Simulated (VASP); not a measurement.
A run of VASP 6.6.1 is set up as follows.

INCAR

```
SYSTEM = As3Se
  ALGO = Normal
  EDIFF = 1E-6
  ENCUT = 500
  GGA = PE
  GGA_COMPAT = .FALSE.
  ISIF = 2
  ISMEAR = 0
  LASPH = .TRUE.
  LCHARG = .FALSE.
  LREAL = .FALSE.
  LWAVE = .FALSE.
  NBANDS = 31
  NELM = 120
  PREC = Accurate
  SIGMA = 0.1
```

KPOINTS

```
k-points
0
G
  3 3 4
  0 0 0
```

POSCAR

```
As3Se
1.0
    7.3977024423      0.0000000000      0.0000000000
   -3.6988512211      6.4065982446      0.0000000000
    0.0000000000      0.0000000000      4.2775502158
As Se
6 2
Direct
    0.1543410204      0.3086820407      0.1759627367
    0.1543410204      0.8456589796      0.1759627367
    0.6913179593      0.8456589796      0.1759627367
    0.8456589796      0.1543410204      0.8240372633
    0.8456589796      0.6913179593      0.8240372633
    0.3086820407      0.1543410204      0.8240372633
    0.3333333333      0.6666666667      0.8693869636
    0.6666666667      0.3333333333      0.1306130364
```

Potentials or basis: VASP PAW PBE potentials, release 64 (As, Se).

Run with:

```bash
$ cat potpaw_PBE.64/As/POTCAR potpaw_PBE.64/Se/POTCAR > POTCAR
$ mpirun -np 1 vasp_std > vasp.out
```

(1) Predict the largest force.

(2) What does it give for the pressure?

Answers

(1) 0.030 eV/Å.

(2) 0.2 GPa.

Caveat: the k points lie up to 0.37 Å⁻¹ apart.

The PBE single point behind this (8 atoms in its input) took 79 s (wall time) on one MPI rank of Intel Xeon (Emerald Rapids). The host was shared, so the time is rough.
